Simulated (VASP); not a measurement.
# CdI2 (P-3m1) in VASP: further runs

CdI2 is run at these levels: PBEsol; tasks: single point.

Program: VASP 6.6.1. These are calculated values, not measurements. Logs are shortened: lines on timing, memory, paths and dates and some standing lists are left out, and cuts for length are marked.

### Step 1. The cell of the first run

Symmetry: P-3m1, No. 164, trigonal system. The conventional cell has a = 4.178 Å, b = 4.178 Å, c = 7.025 Å, α = 90.00°, β = 90.00°, γ = 120.00°. Within 3.9 Å of Cd (site symmetry -3m) lie 6 I at 2.96 Å. I (site symmetry 3m) has 3 Cd at 2.96 Å within 3.9 Å.

### Step 2. Single point, PBEsol (in-plane strain -0.01, then relaxed in part)

File INCAR:

```
SYSTEM = CdI2
  PREC = Accurate
  ENCUT = 500
  EDIFF = 1E-6
  ISMEAR = 0
  SIGMA = 0.01
  LREAL = .FALSE.
  LASPH = .TRUE.
  NELM = 120
  ALGO = Normal
  ISIF = 2
  LWAVE = .FALSE.
  LCHARG = .FALSE.
  GGA = PS
  NBANDS = 20
  GGA_COMPAT = .FALSE.
```

File KPOINTS:

```
regular mesh
0
G
  6 6 4
  0 0 0
```

File POSCAR:

```
CdI2
1.0
    4.1784024353      0.0000000000      0.0000000000
   -2.0892012177      3.6186026562      0.0000000000
    0.0000000000      0.0000000000      7.0245434938
Cd I
1 2
Direct
    0.0000000000      0.0000000000      0.0000000000
    0.3333333333      0.6666666667      0.2452515291
    0.6666666667      0.3333333333      0.7547484709
```

Potentials or basis: VASP PAW PBE potentials, release 64 (Cd, I).

Launch:

```bash
$ cat potpaw_PBE.64/Cd/POTCAR potpaw_PBE.64/I/POTCAR > POTCAR
$ mpirun -np 1 vasp_std > vasp.out
```

OUTCAR:

```text
SYSTEM = CdI2
   PREC = Accurate
   ENCUT = 500
   EDIFF = 1E-6
   ISMEAR = 0
   LREAL = .FALSE.
   LASPH = .TRUE.
   NELM = 120
   ISIF = 2
   GGA = PS

 ion  position               nearest neighbor table
   1  0.000  0.000  0.000-   2 2.96   3 2.96   3 2.96   2 2.96   3 2.96   2 2.96
   2  0.333  0.667  0.245-   1 2.96   1 2.96   1 2.96
   3  0.667  0.333  0.755-   1 2.96   1 2.96   1 2.96

  LATTYP: Found a hexagonal cell.
 ALAT       =     4.1784024353
 C/A-ratio  =     1.6811553225

  Lattice vectors:

 A1 = (   4.1784024353,   0.0000000000,   0.0000000000)
 A2 = (  -2.0892012177,   3.6186026562,   0.0000000000)
 A3 = (   0.0000000000,   0.0000000000,   7.0245434938)

Analysis of symmetry for initial positions (statically):
=====================================================================
 Subroutine PRICEL returns:
 Original cell was already a primitive cell.

 Routine SETGRP: Setting up the symmetry group for a
 hexagonal supercell.

 Subroutine GETGRP returns: Found 12 space group operations
 (whereof 12 operations were pure point group operations)
 out of a pool of 24 trial point group operations.

The static configuration has the point symmetry D_3d.

Analysis of symmetry for dynamics (positions and initial velocities):
=====================================================================
 Subroutine PRICEL returns:
 Original cell was already a primitive cell.

 Routine SETGRP: Setting up the symmetry group for a
 hexagonal supercell.

 Subroutine GETGRP returns: Found 12 space group operations
 (whereof 12 operations were pure point group operations)
 out of a pool of 24 trial point group operations.

The dynamic configuration has the point symmetry D_3d.

 Subroutine INISYM returns: Found 12 space group operations
 (whereof 12 operations are pure point group operations),
 and found     1 'primitive' translations

----------------------------------------------------------------------------------------

                                     Primitive cell

  volume of cell :     106.2109

  direct lattice vectors                    reciprocal lattice vectors
     4.178402435  0.000000000  0.000000000     0.239325918  0.138174883  0.000000000
    -2.089201218  3.618602656  0.000000000     0.000000000  0.276349767  0.000000000
     0.000000000  0.000000000  7.024543494     0.000000000  0.000000000  0.142358005

  length of vectors
     4.178402435  4.178402435  7.024543494     0.276349767  0.276349767  0.142358005

  position of ions in fractional coordinates (direct lattice)
     0.000000000  0.000000000  0.000000000
     0.333333333  0.666666667  0.245251529
     0.666666667  0.333333333  0.754748471

  ion indices of the primitive-cell ions
   primitive index   ion index
                 1           1
                 2           2
                 3           3

----------------------------------------------------------------------------------------

 KPOINTS: regular mesh

Automatic generation of k-mesh.
 Grid dimensions read from file:
 generate k-points for:    6    6    4

 Generating k-lattice:

  Cartesian coordinates                     Fractional coordinates (reciprocal lattice)
     0.039887653  0.023029147  0.000000000     0.166666667 -0.000000000  0.000000000
     0.000000000  0.046058294  0.000000000     0.000000000  0.166666667  0.000000000
     0.000000000  0.000000000  0.035589501     0.000000000  0.000000000  0.250000000

  Length of vectors
     0.046058294  0.046058294  0.035589501

  Shift w.r.t. Gamma in fractional coordinates (k-lattice)
     0.000000000  0.000000000  0.000000000

 Subroutine IBZKPT returns following result:
 ===========================================

 Found     24 irreducible k-points:

 Following reciprocal coordinates:
            Coordinates               Weight
  0.000000  0.000000  0.000000      1.000000
  0.166667  0.000000  0.000000      6.000000
  0.333333 -0.000000  0.000000      6.000000
  0.500000  0.000000  0.000000      3.000000
  0.166667  0.166667  0.000000      6.000000
  0.333333  0.166667  0.000000     12.000000
[... 16 lines left out ...]
  0.333333  0.166667  0.500000     12.000000
  0.333333  0.333333  0.500000      2.000000
   k-points           NKPTS =     24   k-points in BZ     NKDIM =     24   number of bands    NBANDS=     20
   number of dos      NEDOS =    301   number of ions     NIONS =      3
   total plane-waves  NPLWV =  48600
   dimension x,y,z NGX =    30 NGY =   30 NGZ =   54
   dimension x,y,z NGXF=    60 NGYF=   60 NGZF=  108
   ions per type =               1   2
   NGX,Y,Z   is equivalent  to a cutoff of  11.94, 11.94, 12.78 a.u.
   NGXF,Y,Z  is equivalent  to a cutoff of  23.87, 23.87, 25.56 a.u.
 SYSTEM =  CdI2
   PREC   = accura    normal or accurate (medium, high low for compatibility)
   ISTART =      0    job   : 0-new  1-cont  2-samecut
   ICHARG =      2    charge: 1-file 2-atom 10-const
   ISPIN  =      1    spin polarized calculation?
   LNONCOLLINEAR =      F non collinear calculations
   LSORBIT =      F    spin-orbit coupling
   LASPH  =      T    aspherical Exc in radial PAW
   ENCUT  =  500.0 eV  36.75 Ry    6.06 a.u.   7.62  7.62 12.81*2*pi/ulx,y,z
   NELM   =    120;   NELMIN=  2; NELMDL= -5     # of ELM steps
   EDIFF  = 0.1E-05   stopping-criterion for ELM
   LREAL  =      F    real-space projection
   EDIFFG = 0.1E-04   stopping-criterion for IOM
   NSW    =      0    number of steps for IOM
   IBRION =     -1    ionic relax: 0-MD 1-quasi-New 2-CG
   NFREE  =      0    steps in history (QN), initial steepest desc. (CG)
   ISIF   =      2    stress and relaxation
   ISYM   =      2    0-nonsym 1-usesym 2-fastsym
   POTIM  = 0.5000    time-step for ionic-motion
   TEBEG  =    0.0;   TEEND  =   0.0 temperature during run
   PSTRESS=    0.0 pullay stress
   NELECT =      26.0000    total number of electrons
   NUPDOWN=      -1.0000    fix difference up-down
   EMIN   =  10.00;   EMAX   =-10.00  energy-range for DOS
   EFERMI =   0.00;   METHOD = LEGACY
   ISMEAR =     0;   SIGMA  =   0.01  broadening in eV -4-tet -1-fermi 0-gaus
   EFERMI_NEDOS =   21; number of points for ismear=-14 and -15
   IALGO  =     38    algorithm
   IMIX   =      4    mixing-type and parameters
     AMIX     =   0.40;   BMIX     =  1.00
     AMIX_MAG =   1.60;   BMIX_MAG =  1.00
  volume/ion in A,a.u.               =      35.40       238.92
  Fermi-wavevector in a.u.,A,eV,Ry     =   1.024101  1.935271 14.269561  1.048783
  Thomas-Fermi vector in A             =   2.157870
   LORBIT       =      0    0 simple, 1 ext, 2 COOP (PROOUT), +10 PAW based schemes
   GGA     = PS    functional components
   LHFCALC =     F    Hartree Fock is set to
   AEXX    =    0.0000 exact exchange contribution
   IVDW    =     0    specifies the selected vdW correction
   LEPSILON=     F    determine dielectric tensor
   LRPA    =     F    only Hartree local field effects (RPA)
 non-spin polarized calculation
 Gauss-broadening in eV      SIGMA  =   0.01
  energy-cutoff  :      500.00
  volume of cell :      106.21
 maximum number of plane-waves:      2720
   NGX = 15   NGY = 15   NGZ = 25

 number of electron      25.9999999 magnetization

 Free energy of the ion-electron system (eV)
  ---------------------------------------------------
  ext. energy  EPLUGINS =         0.00000000
  ---------------------------------------------------
  free energy    TOTEN  =        -6.37057533 eV

  energy without entropy =       -6.37057533  energy(sigma->0) =       -6.37057533

 E-fermi :   2.1337     XC(G=0):  -8.7675

 val. band max:        2.0426206893   @ k =   0.0000   0.0000   0.5000
 cond. band min:       4.2904798145   @ k =   0.5000   0.0000   0.5000
 fundamental gap:      2.2478591253
 Fermi energy:         2.1336832367

 k-point     1 :       0.0000    0.0000    0.0000
  band No.  band energies     occupation
      1     -10.2660      2.00000
      2      -9.5725      2.00000
      3      -5.6035      2.00000
      4      -5.6035      2.00000
      5      -5.4855      2.00000
      6      -5.3864      2.00000
[... 12 lines left out ...]
     19      10.9215      0.00000
     20      11.1351      0.00000

 k-point     2 :       0.1667    0.0000    0.0000
  band No.  band energies     occupation
      1     -10.1208      2.00000
      2      -9.5422      2.00000
      3      -5.5822      2.00000
      4      -5.5428      2.00000
      5      -5.4514      2.00000
      6      -5.3930      2.00000
[... 12 lines left out ...]
     19      10.1412      0.00000
     20      10.8464      0.00000

 k-point     3 :       0.3333   -0.0000    0.0000
  band No.  band energies     occupation
      1      -9.7863      2.00000
      2      -9.4922      2.00000
      3      -5.5619      2.00000
      4      -5.4880      2.00000
      5      -5.3955      2.00000
      6      -5.3439      2.00000
[... 12 lines left out ...]
     19      10.4411      0.00000
     20      10.9043      0.00000

 k-point     4 :       0.5000    0.0000    0.0000
  band No.  band energies     occupation
      1      -9.5368      2.00000
      2      -9.5274      2.00000
      3      -5.5622      2.00000
      4      -5.4997      2.00000
      5      -5.3859      2.00000
      6      -5.3128      2.00000
[... 12 lines left out ...]
     19      10.9597      0.00000
     20      11.3185      0.00000

 k-point     5 :       0.1667    0.1667    0.0000
  band No.  band energies     occupation
      1      -9.8797      2.00000
      2      -9.5003      2.00000
      3      -5.5598      2.00000
      4      -5.4666      2.00000
      5      -5.4157      2.00000
      6      -5.3668      2.00000
[... 12 lines left out ...]
     19       9.1634      0.00000
     20      11.2484      0.00000

 k-point     6 :       0.3333    0.1667    0.0000
  band No.  band energies     occupation
      1      -9.5893      2.00000
      2      -9.4771      2.00000
      3      -5.5261      2.00000
      4      -5.4629      2.00000
      5      -5.3821      2.00000
      6      -5.3353      2.00000
[... 12 lines left out ...]
     19      10.3884      0.00000
     20      11.0477      0.00000

 k-point     7 :       0.3333    0.3333    0.0000
  band No.  band energies     occupation
      1      -9.4777      2.00000
      2      -9.4777      2.00000
      3      -5.4347      2.00000
      4      -5.4347      2.00000
      5      -5.3591      2.00000
      6      -5.3440      2.00000
[... 12 lines left out ...]
     19      10.2959      0.00000
     20      10.2959      0.00000
[... 277 lines left out ...]
 k-point    20 :       0.3333   -0.0000    0.5000
  band No.  band energies     occupation
      1      -9.7034      2.00000
      2      -9.5793      2.00000
      3      -5.5628      2.00000
      4      -5.4937      2.00000
      5      -5.3917      2.00000
      6      -5.3439      2.00000
[... 12 lines left out ...]
     19      11.0486      0.00000
     20      11.2948      0.00000

 k-point    21 :       0.5000    0.0000    0.5000
  band No.  band energies     occupation
      1      -9.5849      2.00000
      2      -9.4725      2.00000
      3      -5.5635      2.00000
      4      -5.5040      2.00000
      5      -5.3794      2.00000
      6      -5.3128      2.00000
[... 12 lines left out ...]
     19      11.2609      0.00000
     20      11.5057      0.00000

 k-point    22 :       0.1667    0.1667    0.5000
  band No.  band energies     occupation
      1      -9.7744      2.00000
      2      -9.6166      2.00000
      3      -5.5557      2.00000
      4      -5.4807      2.00000
      5      -5.4134      2.00000
      6      -5.3811      2.00000
[... 12 lines left out ...]
     19      10.0273      0.00000
     20      10.7908      0.00000

 k-point    23 :       0.3333    0.1667    0.5000
  band No.  band energies     occupation
      1      -9.5608      2.00000
      2      -9.5031      2.00000
      3      -5.5192      2.00000
      4      -5.4656      2.00000
      5      -5.3786      2.00000
      6      -5.3361      2.00000
[... 12 lines left out ...]
     19      10.0609      0.00000
     20      11.4473      0.00000

 k-point    24 :       0.3333    0.3333    0.5000
  band No.  band energies     occupation
      1      -9.4770      2.00000
      2      -9.4770      2.00000
      3      -5.4291      2.00000
      4      -5.4291      2.00000
      5      -5.3573      2.00000
      6      -5.3389      2.00000
[... 12 lines left out ...]
     19      10.9716      0.00000
     20      10.9716      0.00000

------------------------ aborting loop because EDIFF is reached ----------------------------------------

  FORCE on cell =-STRESS in cart. coord.  units (eV):
  Direction    XX          YY          ZZ          XY          YZ          ZX
  --------------------------------------------------------------------------------------
  -------------------------------------------------------------------------------------
  Total        0.4605489      0.4605489      0.0909688     -0.0000000      0.0000000      0.0000000
  in kB        6.9473154      6.9473154      1.3722510     -0.0000000      0.0000000      0.0000000
  external PRESSURE =       5.0889606 kB  Pullay stress =       0.0000000 kB

 VOLUME and BASIS-vectors are now :
 -----------------------------------------------------------------------------
  energy-cutoff  :      500.00
  volume of cell :      106.21
      direct lattice vectors                 reciprocal lattice vectors
     4.178402435  0.000000000  0.000000000     0.239325918  0.138174883  0.000000000
    -2.089201218  3.618602656  0.000000000     0.000000000  0.276349767  0.000000000
     0.000000000  0.000000000  7.024543494     0.000000000  0.000000000  0.142358005

 POSITION                                       TOTAL-FORCE (eV/Angst)
 -----------------------------------------------------------------------------------
      0.00000      0.00000      0.00000        -0.000000      0.000000      0.000000
     -0.00000      2.41240      1.72278        -0.000000     -0.000000      0.027824
      2.08920      1.20620      5.30176         0.000000      0.000000     -0.027824
 -----------------------------------------------------------------------------------
    total drift:                                0.000000     -0.000000     -0.000000

  FREE ENERGIE OF THE ION-ELECTRON SYSTEM (eV)
  ---------------------------------------------------
  free  energy   TOTEN  =        -6.3705753313 eV

  energy  without entropy=       -6.3705753313  energy(sigma->0) =       -6.37057533
```

It took 67 s on 1 thread of Intel Xeon 8259CL, shared host; peak memory 0.23 GiB.

Results:

```yaml
Free_energy: -6.3706 eV
Pressure: 0.5 GPa
Largest_force: 0.028 eV/Å
Band_gap_on_the_k_mesh: 2.25 eV (least direct gap 2.56 eV)
```

Forces on the atoms (eV/Å):
```
Cd   0.000  0.000  0.000
I    0.000  0.000  0.028
I    0.000  0.000 -0.028
```

Levels at points of the mesh, in eV from the valence-band top:
```
           k point  band 11  band 12  band 13  band 14  band 15  band 16
(0.00, 0.00, 0.00)    -0.32    -0.11    -0.11     2.45     4.36     6.30
(0.50, 0.00, 0.00)    -1.57    -0.78    -0.19     2.55     4.82     5.76
(0.00, 0.00, 0.50)    -0.42     0.00     0.00     3.59     4.38     6.13
(0.50, 0.00, 0.50)    -1.41    -0.59    -0.45     2.25     4.72     5.60
```

Caveat: the cell differs from its parent crystal (in-plane strain -0.01, then relaxed in part); the PAW data sets were made with another functional, which shifts forces and pressure a little; spin-orbit coupling is left out, which moves the levels of the heavy elements; this functional lacks dispersion, which binds layers or chains, so the pressure and a relaxed spacing across them are unreliable. A k mesh can miss the band edges.

### Step 3. Single point, PBEsol (in-plane strain -0.01)

File INCAR:

```
SYSTEM = CdI2
PREC     = Accurate       ! precision mode
ENCUT    = 500            ! plane-wave cutoff, eV
EDIFF    = 1E-6           ! SCF threshold, eV
ISMEAR   = 0              ! smearing method
SIGMA    = 0.01           ! smearing width, eV
LREAL    = .FALSE.        ! projectors in reciprocal space
LASPH    = .TRUE.         ! aspherical terms in the spheres
NELM     = 120            ! most SCF steps
ALGO     = Normal         ! electronic algorithm
ISIF     = 2              ! what is computed and relaxed
LWAVE    = .FALSE.        ! write WAVECAR
LCHARG   = .FALSE.        ! write CHGCAR
GGA      = PS             ! functional
NBANDS   = 20             ! bands
GGA_COMPAT= .FALSE.
```

File KPOINTS:

```
Automatic mesh
0
G
  6 6 4
  0 0 0
```

File POSCAR:

```
CdI2
1.0
    4.1784024353      0.0000000000      0.0000000000
   -2.0892012177      3.6186026562      0.0000000000
    0.0000000000      0.0000000000      7.0178683365
Cd I
1 2
Direct
    0.0000000000      0.0000000000      0.0000000000
    0.3333333333      0.6666666667      0.2442538740
    0.6666666667      0.3333333333      0.7557461260
```

Potentials or basis: VASP PAW PBE potentials, release 64 (Cd, I).

Launch:

```bash
$ cat potpaw_PBE.64/Cd/POTCAR potpaw_PBE.64/I/POTCAR > POTCAR
$ mpirun -np 1 vasp_std > vasp.out
```

Run time: 62 s. Hardware: 1 thread of Intel Xeon 8259CL, shared host; peak memory 0.23 GiB.

It converged, with:

| Quantity | Value |
| --- | --- |
| Free energy | -6.3697 eV |
| Pressure | 0.7 GPa |
| Largest force | 0.074 eV/Å |
| Band gap on the k mesh | 2.27 eV (least direct gap 2.58 eV) |

Forces on the atoms (eV/Å):
```
Cd   0.000  0.000  0.000
I    0.000  0.000  0.074
I    0.000  0.000 -0.074
```

Stress tensor (GPa, compression positive):
```
0.83 0.00 0.00
0.00 0.83 0.00
0.00 0.00 0.37
```

Levels at points of the mesh, in eV from the valence-band top:
```tsv
k point	band 10	band 11	band 12	band 13	band 14	band 15	band 16	band 17
(0.00, 0.00, 0.00)	-0.33	-0.33	-0.11	-0.11	2.47	4.35	6.29	6.29
(0.50, 0.00, 0.00)	-2.10	-1.58	-0.76	-0.18	2.56	4.83	5.78	6.50
(0.00, 0.00, 0.50)	-0.42	-0.42	0.00	0.00	3.61	4.38	6.12	6.12
(0.50, 0.00, 0.50)	-1.44	-1.42	-0.58	-0.44	2.27	4.74	5.62	6.33
```

Caveat: the cell differs from its parent crystal (in-plane strain -0.01); the PAW data sets were made with another functional, which shifts forces and pressure a little; spin-orbit coupling is left out, which moves the levels of the heavy elements; this functional lacks dispersion, which binds layers or chains, so the pressure and a relaxed spacing across them are unreliable.

### Step 4. Single point, PBEsol (in-plane strain -0.005, then relaxed in part)

File INCAR:

```
PREC = Accurate
ENCUT = 500
EDIFF = 1E-6
ISMEAR = 0
SIGMA = 0.01
LREAL = False
LASPH = True
NELM = 120
ALGO = Normal
ISIF = 2
LWAVE = False
LCHARG = True
GGA = PS
LELF = True
LVHAR = True
NBANDS = 20
GGA_COMPAT = False
```

File KPOINTS:

```
Automatic mesh
0
Gamma
  6 6 4
```

File POSCAR:

```
CdI2
1.0
    4.1995054779      0.0000000000      0.0000000000
   -2.0997527390      3.6368784272      0.0000000000
    0.0000000000      0.0000000000      6.9991795073
Cd I
1 2
Direct
    0.0000000000      0.0000000000      0.0000000000
    0.3333333333      0.6666666667      0.2447845770
    0.6666666667      0.3333333333      0.7552154230
```

Launch:

```bash
$ cat potpaw_PBE.64/Cd/POTCAR potpaw_PBE.64/I/POTCAR > POTCAR
$ mpirun -np 1 vasp_std > vasp.out
```

Wall time 61 s (1 thread of Intel Xeon 8259CL, shared host); peak memory 0.25 GiB.

Results (log left out):

```
Free energy            : -6.3739 eV
Pressure               : 0.3 GPa
Largest force          : 0.027 eV/Å
Band gap on the k mesh : 2.29 eV (least direct gap 2.56 eV)
```

Forces on the atoms (eV/Å):
```
Cd   0.000  0.000  0.000
I    0.000  0.000  0.027
I    0.000  0.000 -0.027
```

Stress tensor (GPa, compression positive):
```
0.42 0.00 0.00
0.00 0.42 0.00
0.00 0.00 0.13
```

Levels at points of the mesh, in eV from the valence-band top:
```tsv
k point	band 11	band 12	band 13	band 14	band 15	band 16
(0.00, 0.00, 0.00)	-0.30	-0.12	-0.12	2.45	4.35	6.28
(0.50, 0.00, 0.00)	-1.56	-0.73	-0.17	2.57	4.85	5.81
(0.00, 0.00, 0.50)	-0.41	0.00	0.00	3.57	4.38	6.11
(0.50, 0.00, 0.50)	-1.38	-0.55	-0.43	2.29	4.77	5.66
```

Caveat: the cell differs from its parent crystal (in-plane strain -0.005, then relaxed in part); the PAW data sets were made with another functional, which shifts forces and pressure a little; spin-orbit coupling is left out, which moves the levels of the heavy elements; this functional lacks dispersion, which binds layers or chains, so the pressure and a relaxed spacing across them are unreliable.

(Continued in part 2 of 2.)
